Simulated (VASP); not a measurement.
# Cu (Fm-3m) in VASP: single point with PBEsol

Aim: the single point of Cu with PBEsol.

Everything below comes from runs of VASP 6.6.1. Logs are shortened: lines on timing, memory, paths and dates and some standing lists are left out, and cuts for length are marked.

### Step 1. The cell of the first run

It takes space group Fm-3m (No. 225, cubic). Conventional cell: a = 3.563 Å, b = 3.563 Å, c = 3.563 Å, α = 90.00°, β = 90.00°, γ = 90.00°. Within 3.3 Å of Cu (site symmetry m-3m) lie 12 Cu at 2.52 Å.

### Step 2. Single point, PBEsol

Contents of INCAR:

```
PREC = Accurate
ENCUT = 820
EDIFF = 1E-6
ISMEAR = 0
SIGMA = 0.1
LREAL = F
LASPH = T
NELM = 120
ALGO = Normal
ISIF = 2
LWAVE = F
LCHARG = F
GGA = PS
NBANDS = 36
GGA_COMPAT = F
```

Contents of KPOINTS:

```
regular mesh
0
Gamma
  18 18 6
```

Contents of POSCAR:

```
Cu
1.0
    2.5196845636      0.0000000000      0.0000000000
   -1.2598422818      2.1821108416      0.0000000000
    0.0000000000      0.0000000000      6.1719414936
Cu
3
Direct
    0.0000000000      0.0000000000      0.0000000000
    0.3333333333      0.6666666667      0.3333333333
    0.6666666667      0.3333333333      0.6666666667
```

Potentials or basis: VASP PAW PBE potentials, release 64 (Cu_sv_GW).

Started as:

```sh
cat potpaw_PBE.64/Cu_sv_GW/POTCAR > POTCAR
mpirun -np 1 vasp_std > vasp.out
```

OUTCAR:

```text
PREC = Accurate
   ENCUT = 820
   EDIFF = 1E-6
   ISMEAR = 0
   LREAL = F
   LASPH = T
   NELM = 120
   ISIF = 2
   GGA = PS

 ion  position               nearest neighbor table
   1  0.000  0.000  0.000-   2 2.52   3 2.52   2 2.52   3 2.52   3 2.52   2 2.52
   2  0.333  0.667  0.333-   1 2.52   1 2.52   1 2.52   3 2.52   3 2.52   3 2.52
   3  0.667  0.333  0.667-   1 2.52   1 2.52   1 2.52   2 2.52   2 2.52   2 2.52

  LATTYP: Found a hexagonal cell.
 ALAT       =     2.5196845636
 C/A-ratio  =     2.4494897428

  Lattice vectors:

 A1 = (   2.5196845636,   0.0000000000,   0.0000000000)
 A2 = (  -1.2598422818,   2.1821108416,   0.0000000000)
 A3 = (   0.0000000000,   0.0000000000,   6.1719414936)

Analysis of symmetry for initial positions (statically):
=====================================================================
 Subroutine PRICEL returns following result:

  LATTYP: Found a face centered cubic cell.
 ALAT       =     3.5633720824

  Lattice vectors:

 A1 = (   1.2598422817,  -0.7273702805,   2.0573138310)
 A2 = (  -0.0000000001,   1.4547405611,   2.0573138310)
 A3 = (  -1.2598422815,  -0.7273702807,   2.0573138316)

   3 primitive cells build up your supercell.

 Routine SETGRP: Setting up the symmetry group for a
 hexagonal supercell.

 Subroutine GETGRP returns: Found 12 space group operations
 (whereof 12 operations were pure point group operations)
 out of a pool of 24 trial point group operations.

The static configuration has the point symmetry D_3d.

Analysis of symmetry for dynamics (positions and initial velocities):
=====================================================================
 Subroutine PRICEL returns following result:

  LATTYP: Found a face centered cubic cell.
 ALAT       =     3.5633720824

  Lattice vectors:

 A1 = (   1.2598422817,  -0.7273702805,   2.0573138310)
 A2 = (  -0.0000000001,   1.4547405611,   2.0573138310)
 A3 = (  -1.2598422815,  -0.7273702807,   2.0573138316)

   3 primitive cells build up your supercell.

 Routine SETGRP: Setting up the symmetry group for a
 hexagonal supercell.

 Subroutine GETGRP returns: Found 12 space group operations
 (whereof 12 operations were pure point group operations)
 out of a pool of 24 trial point group operations.

The dynamic configuration has the point symmetry D_3d.

 Subroutine INISYM returns: Found 12 space group operations
 (whereof 12 operations are pure point group operations),
 and found     3 'primitive' translations

----------------------------------------------------------------------------------------

                                     Primitive cell

  volume of cell :      11.3116

  direct lattice vectors                    reciprocal lattice vectors
     1.259842282 -0.727370280  2.057313831     0.396875075 -0.229135931  0.162023571
    -0.000000000  1.454740561  2.057313831    -0.000000000  0.458271863  0.162023571
    -1.259842282 -0.727370281  2.057313832    -0.396875075 -0.229135931  0.162023571

  length of vectors
     2.519684563  2.519684563  2.519684564     0.486070713  0.486070713  0.486070713

  position of ions in fractional coordinates (direct lattice)
     0.000000000  0.000000000  0.000000000

  ion indices of the primitive-cell ions
   primitive index   ion index
                 1           1

----------------------------------------------------------------------------------------

 KPOINTS: regular mesh

Automatic generation of k-mesh.
 Grid dimensions read from file:
 generate k-points for:   18   18    6

 Generating k-lattice:

  Cartesian coordinates                     Fractional coordinates (reciprocal lattice)
     0.022048615  0.012729774  0.000000000     0.055555556  0.000000000  0.000000000
     0.000000000  0.025459548  0.000000000     0.000000000  0.055555556  0.000000000
     0.000000000  0.000000000  0.027003928     0.000000000  0.000000000  0.166666667

  Length of vectors
     0.025459548  0.025459548  0.027003928

  Shift w.r.t. Gamma in fractional coordinates (k-lattice)
     0.000000000  0.000000000  0.000000000

 Subroutine IBZKPT returns following result:
 ===========================================

 Found    202 irreducible k-points:

 Following reciprocal coordinates:
            Coordinates               Weight
  0.000000  0.000000  0.000000      1.000000
  0.055556  0.000000  0.000000      6.000000
  0.111111  0.000000  0.000000      6.000000
  0.166667  0.000000  0.000000      6.000000
  0.222222  0.000000  0.000000      6.000000
  0.277778  0.000000  0.000000      6.000000
[... 16 lines left out ...]
  0.333333  0.111111  0.000000     12.000000
  0.388889  0.111111  0.000000     12.000000
 [... further k-points ...]
   k-points           NKPTS =    202   k-points in BZ     NKDIM =    202   number of bands    NBANDS=     36
   number of dos      NEDOS =    301   number of ions     NIONS =      3
   total plane-waves  NPLWV =  34560
   dimension x,y,z NGX =    24 NGY =   24 NGZ =   60
   dimension x,y,z NGXF=    48 NGYF=   48 NGZF=  120
   ions per type =               3
   NGX,Y,Z   is equivalent  to a cutoff of  15.83, 15.83, 16.16 a.u.
   NGXF,Y,Z  is equivalent  to a cutoff of  31.67, 31.67, 32.32 a.u.
 SYSTEM =  unknown system
   PREC   = accura    normal or accurate (medium, high low for compatibility)
   ISTART =      0    job   : 0-new  1-cont  2-samecut
   ICHARG =      2    charge: 1-file 2-atom 10-const
   ISPIN  =      1    spin polarized calculation?
   LNONCOLLINEAR =      F non collinear calculations
   LSORBIT =      F    spin-orbit coupling
   LASPH  =      T    aspherical Exc in radial PAW
   ENCUT  =  820.0 eV  60.27 Ry    7.76 a.u.   5.88  5.88 14.41*2*pi/ulx,y,z
   NELM   =    120;   NELMIN=  2; NELMDL= -5     # of ELM steps
   EDIFF  = 0.1E-05   stopping-criterion for ELM
   LREAL  =      F    real-space projection
   EDIFFG = 0.1E-04   stopping-criterion for IOM
   NSW    =      0    number of steps for IOM
   IBRION =     -1    ionic relax: 0-MD 1-quasi-New 2-CG
   NFREE  =      0    steps in history (QN), initial steepest desc. (CG)
   ISIF   =      2    stress and relaxation
   ISYM   =      2    0-nonsym 1-usesym 2-fastsym
   POTIM  = 0.5000    time-step for ionic-motion
   TEBEG  =    0.0;   TEEND  =   0.0 temperature during run
   PSTRESS=    0.0 pullay stress
   NELECT =      57.0000    total number of electrons
   NUPDOWN=      -1.0000    fix difference up-down
   EMIN   =  10.00;   EMAX   =-10.00  energy-range for DOS
   EFERMI =   0.00;   METHOD = LEGACY
   ISMEAR =     0;   SIGMA  =   0.10  broadening in eV -4-tet -1-fermi 0-gaus
   EFERMI_NEDOS =   21; number of points for ismear=-14 and -15
   IALGO  =     38    algorithm
   IMIX   =      4    mixing-type and parameters
     AMIX     =   0.40;   BMIX     =  1.00
     AMIX_MAG =   1.60;   BMIX_MAG =  1.00
  volume/ion in A,a.u.               =      11.31        76.33
  Fermi-wavevector in a.u.,A,eV,Ry     =   1.946039  3.677480 51.526181  3.787067
  Thomas-Fermi vector in A             =   2.974607
   LORBIT       =      0    0 simple, 1 ext, 2 COOP (PROOUT), +10 PAW based schemes
   GGA     = PS    functional components
   LHFCALC =     F    Hartree Fock is set to
   AEXX    =    0.0000 exact exchange contribution
   IVDW    =     0    specifies the selected vdW correction
   LEPSILON=     F    determine dielectric tensor
   LRPA    =     F    only Hartree local field effects (RPA)
 non-spin polarized calculation
 Gauss-broadening in eV      SIGMA  =   0.10
  energy-cutoff  :      820.00
  volume of cell :       33.93
 maximum number of plane-waves:      1832
   NGX = 11   NGY = 11   NGZ = 29

 number of electron      57.0000016 magnetization

 Free energy of the ion-electron system (eV)
  ---------------------------------------------------
  ext. energy  EPLUGINS =         0.00000000
  ---------------------------------------------------
  free energy    TOTEN  =       -13.16699153 eV

  energy without entropy =      -13.16272774  energy(sigma->0) =      -13.16485964

 E-fermi :   7.9403     XC(G=0): -13.8308

 val. band max:        7.9386874050   @ k =   0.4444   0.0556   0.0000
 cond. band min:       7.9445982698   @ k =   0.2222   0.0000   0.1667
 fundamental gap:      0.0059108648
 Fermi energy:         7.9403128124

 k-point     1 :       0.0000    0.0000    0.0000
  band No.  band energies     occupation
      1    -104.4192      2.00000
      2    -104.4059      2.00000
      3    -104.4059      2.00000
      4     -61.9700      2.00000
      5     -61.9700      2.00000
      6     -61.8851      2.00000
[... 28 lines left out ...]
     35      30.8645      0.00000
     36      30.8773      0.00000

 k-point     2 :       0.0556    0.0000    0.0000
  band No.  band energies     occupation
      1    -104.4186      2.00000
      2    -104.4058      2.00000
      3    -104.4057      2.00000
      4     -61.9697      2.00000
      5     -61.9696      2.00000
      6     -61.8895      2.00000
[... 28 lines left out ...]
     35      29.3900      0.00000
     36      30.6714      0.00000

 k-point     3 :       0.1111    0.0000    0.0000
  band No.  band energies     occupation
      1    -104.4170      2.00000
      2    -104.4048      2.00000
      3    -104.4048      2.00000
      4     -61.9687      2.00000
      5     -61.9680      2.00000
      6     -61.8980      2.00000
[... 28 lines left out ...]
     35      28.1542      0.00000
     36      28.5317      0.00000

 k-point     4 :       0.1667    0.0000    0.0000
  band No.  band energies     occupation
      1    -104.4149      2.00000
      2    -104.4037      2.00000
      3    -104.4035      2.00000
      4     -61.9681      2.00000
      5     -61.9659      2.00000
      6     -61.9099      2.00000
[... 28 lines left out ...]
     35      26.0439      0.00000
     36      26.0542      0.00000

 k-point     5 :       0.2222    0.0000    0.0000
  band No.  band energies     occupation
      1    -104.4123      2.00000
      2    -104.4023      2.00000
      3    -104.4019      2.00000
      4     -61.9690      2.00000
      5     -61.9645      2.00000
      6     -61.9221      2.00000
[... 655 lines left out ...]
 k-point    22 :       0.2778    0.1111    0.0000
  band No.  band energies     occupation
      1    -104.4058      2.00000
      2    -104.3993      2.00000
      3    -104.3982      2.00000
      4     -61.9772      2.00000
      5     -61.9734      2.00000
      6     -61.9538      2.00000
[... 28 lines left out ...]
     35      20.1906      0.00000
     36      20.2401      0.00000

 k-point    23 :       0.3333    0.1111    0.0000
  band No.  band energies     occupation
      1    -104.4032      2.00000
      2    -104.3987      2.00000
      3    -104.3969      2.00000
      4     -61.9833      2.00000
      5     -61.9798      2.00000
      6     -61.9678      2.00000
[... 28 lines left out ...]
     35      20.6782      0.00000
     36      21.4053      0.00000

 k-point    24 :       0.3889    0.1111    0.0000
  band No.  band energies     occupation
      1    -104.4011      2.00000
      2    -104.3988      2.00000
      3    -104.3962      2.00000
      4     -61.9880      2.00000
      5     -61.9836      2.00000
      6     -61.9777      2.00000
[... 28 lines left out ...]
     35      21.4108      0.00000
     36      22.8330      0.00000

 [... further k-points ...]

------------------------ aborting loop because EDIFF is reached ----------------------------------------

  FORCE on cell =-STRESS in cart. coord.  units (eV):
  Direction    XX          YY          ZZ          XY          YZ          ZX
  --------------------------------------------------------------------------------------
  -------------------------------------------------------------------------------------
  Total       -0.2502676     -0.2502676     -0.3493410      0.0000000      0.0000000      0.0000000
  in kB      -11.8159970    -11.8159970    -16.4935965      0.0000000      0.0000000      0.0000000
  external PRESSURE =     -13.3751969 kB  Pullay stress =       0.0000000 kB

 VOLUME and BASIS-vectors are now :
 -----------------------------------------------------------------------------
  energy-cutoff  :      820.00
  volume of cell :       33.93
      direct lattice vectors                 reciprocal lattice vectors
     2.519684564  0.000000000  0.000000000     0.396875075  0.229135931  0.000000000
    -1.259842282  2.182110842  0.000000000     0.000000000  0.458271863  0.000000000
     0.000000000  0.000000000  6.171941494     0.000000000  0.000000000  0.162023571

 POSITION                                       TOTAL-FORCE (eV/Angst)
 -----------------------------------------------------------------------------------
      0.00000      0.00000      0.00000        -0.000000     -0.000000     -0.000000
     -0.00000      1.45474      2.05731        -0.000000     -0.000000     -0.000000
      1.25984      0.72737      4.11463         0.000000      0.000000      0.000000
 -----------------------------------------------------------------------------------
    total drift:                               -0.000000      0.000000     -0.000000

  FREE ENERGIE OF THE ION-ELECTRON SYSTEM (eV)
  ---------------------------------------------------
  free  energy   TOTEN  =       -13.1669915345 eV

  energy  without entropy=      -13.1627277408  energy(sigma->0) =      -13.16485964
```

Wall time 7 min (1 thread of Intel Xeon Platinum 8259CL at 2.50GHz (Skylake/Cascade Lake), shared host); peak memory 0.5 GiB.

What came out:

| Quantity | Value |
| --- | --- |
| Free energy | -13.1670 eV |
| Pressure | -1.3 GPa |
| Band gap on the k mesh | zero (an odd number of electrons rules out a gap without spin polarisation) |

Caveat: the PAW data sets were made with another functional, which shifts forces and pressure a little.
